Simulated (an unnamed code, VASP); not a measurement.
**GaSb: VASP beside the unnamed code**

```
Ga Sb
1.0
     0.00000    3.03522    3.03522
     3.03522    0.00000    3.03522
     3.03522    3.03522    0.00000
Ga Sb
1 1
Direct
  0.00000 0.00000 0.00000
  0.25000 0.25000 0.25000
```

Change from the starting cell: hydrostatic strain -1.0%.

Alike in both runs: task single point; functional HSE06; k mesh 6 × 6 × 6; no spin polarisation.

|  | VASP | unnamed code |
| --- | --- | --- |
| version | VASP 6.6.1 | unnamed code |
| potentials or method | VASP PAW PBE potentials, release 64 (Ga_d, Sb) | plane waves, PAW |
| plane-wave cutoff (eV) | 520 | 420 |
| occupations | gaussian, width 0.01 eV | fixed |
| valence electrons in the cell | 18 | 28 |

|  | VASP | unnamed code | unnamed code less VASP |
| --- | --- | --- | --- |
| gap on the k mesh at the Fermi level (eV) | 1.04 | 1.02 | -0.020 |
| pressure (GPa) | 1.4 | 2.0 | +0.54 |

VASP's potentials hold 18 valence electrons a cell and the unnamed code's 28, so a difference there can come from the potentials and not from the codes. The unnamed code's warnings: stress exchange threshold loose, stress scf threshold loose.

Neither program's run includes spin-orbit coupling.

How long it took:

- unnamed code: 47 s of wall time on 1 NVIDIA H100 GPU, with 2 threads of an AMD EPYC 7R13 (Zen 3).

Each time is that of a single run on a shared host, so it is rough. A time includes anything else that the run computed. The unnamed code was a development build.
